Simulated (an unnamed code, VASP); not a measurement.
## Two plane-wave programs on Al

File INCAR:

```
ALGO = Normal ; DIPOL = 0.5 0.5 0.376
EDIFF = 1E-6 ; ENCUT = 400
GGA = PS ; GGA_COMPAT = F
IDIPOL = 3 ; ISIF = 2
ISMEAR = 1 ; IVDW = 12
LASPH = T ; LCHARG = F
LDIPOL = T ; LREAL = F
LWAVE = F ; NBANDS = 30
NELM = 120 ; NELMDL = -8
PREC = Accurate ; SIGMA = 0.1
```

KPOINTS

```
k-points
0
Gamma
  9 9 1
```

POSCAR

```
Al
1.0
    0.0000000284      5.6126000925      0.0000000000
   -4.8606542756     -2.8063000217      0.0000000000
    0.0000000000      0.0000000000     24.8347325442
Al
12
Direct
    0.0000000000      0.0000000000      0.2818633133
    0.0000000000      0.5000000000      0.2818633133
    0.5000000000      1.0000000000      0.2818633133
    0.5000000000      0.5000000000      0.2818633133
    0.3330687173      0.1653289544      0.3755288790
    0.3322602372      0.6669312827      0.3755288790
    0.8333333333      0.1666666667      0.3759644585
    0.8346710456      0.6677397628      0.3755288790
    0.6668297872      0.3335871062      0.4682472733
    0.6664128938      0.8332426810      0.4682472733
    0.1667573190      0.3331702128      0.4682472733
    0.1666666667      0.8333333333      0.4717898107
```

Input for the unnamed code:

```yaml
crystal:
  lattice:
    - [2.84e-08, 5.6126000925, 0.0]
    - [-4.8606542756, -2.8063000217, 0.0]
    - [0.0, 0.0, 24.8347325442]
  atoms:
    - { symbol: Al, position: [0.0, 0.0, 0.2818633133] }
    - { symbol: Al, position: [0.0, 0.5, 0.2818633133] }
    - { symbol: Al, position: [0.5, 1.0, 0.2818633133] }
    - { symbol: Al, position: [0.5, 0.5, 0.2818633133] }
    - { symbol: Al, position: [0.3330687173, 0.1653289544, 0.375528879] }
    - { symbol: Al, position: [0.3322602372, 0.6669312827, 0.375528879] }
    - { symbol: Al, position: [0.8333333333, 0.1666666667, 0.3759644585] }
    - { symbol: Al, position: [0.8346710456, 0.6677397628, 0.375528879] }
    - { symbol: Al, position: [0.6668297872, 0.3335871062, 0.4682472733] }
    - { symbol: Al, position: [0.6664128938, 0.833242681, 0.4682472733] }
    - { symbol: Al, position: [0.166757319, 0.3331702128, 0.4682472733] }
    - { symbol: Al, position: [0.1666666667, 0.8333333333, 0.4717898107] }
basis:
  ecutwfc: 420
kpoints:
  mp_grid: { grid: [9, 9, 1] }
hamiltonian:
  xc: pbesol
  dispersion: d3bj
  pseudopotentials: { kind: paw, paw: { folder: soft_1 } }
scf:
  occupations: { method: methfessel_paxton, width: 0.1 }
  n_extra_bands: 14
  max_iter: 160
output:
  forces: true
  eigenvalues: true
  write_density: true
  write_potential: true
  elf: true
  volumetric_format: npy
efield:
  axis: 3
  dipole_correction: true
```

Alike in both runs: task single point; functional PBEsol; dispersion D3(BJ); k mesh 9 × 9 × 1; occupations methfessel-paxton of order 1, width 0.1 eV; no spin polarisation.

|  | VASP | unnamed code |
| --- | --- | --- |
| version | VASP 6.6.1 | unnamed code |
| potentials or method | VASP PAW PBE potentials, release 64 (Al) | scalar-relativistic, plane waves, PAW |
| plane-wave cutoff (eV) | 400 | 420 |
| valence electrons in the cell | 36 | 36 |

```tsv
	VASP	unnamed code	unnamed code less VASP
gap on the k mesh at the Fermi level (eV)	none	none	-
rms of the force components (eV/Å)	0.047	0.047	+0.0003
```

VASP's potentials were made for PBE, not for PBEsol, and the unnamed code warns of the same on its side. Atom by atom the forces differ by 0.001 eV/Å (rms over components). A gap of «none» marks a metal or a gap that the smearing closes. The unnamed code's warnings: xc potential rough in thin density.

Run times:

- unnamed code: 9.1 s of wall time on 4 threads of an AMD EPYC 7R13 (Zen 3), started by `dft run input.yaml --threads 4 --pin off --max-ram 12288MiB --backend cpu --events-out ev --progress --plain --runs-dir out`.

Each time is that of a single run on a shared host, so it is rough. A run may also have computed things that aren't shown. The unnamed code was a development build.
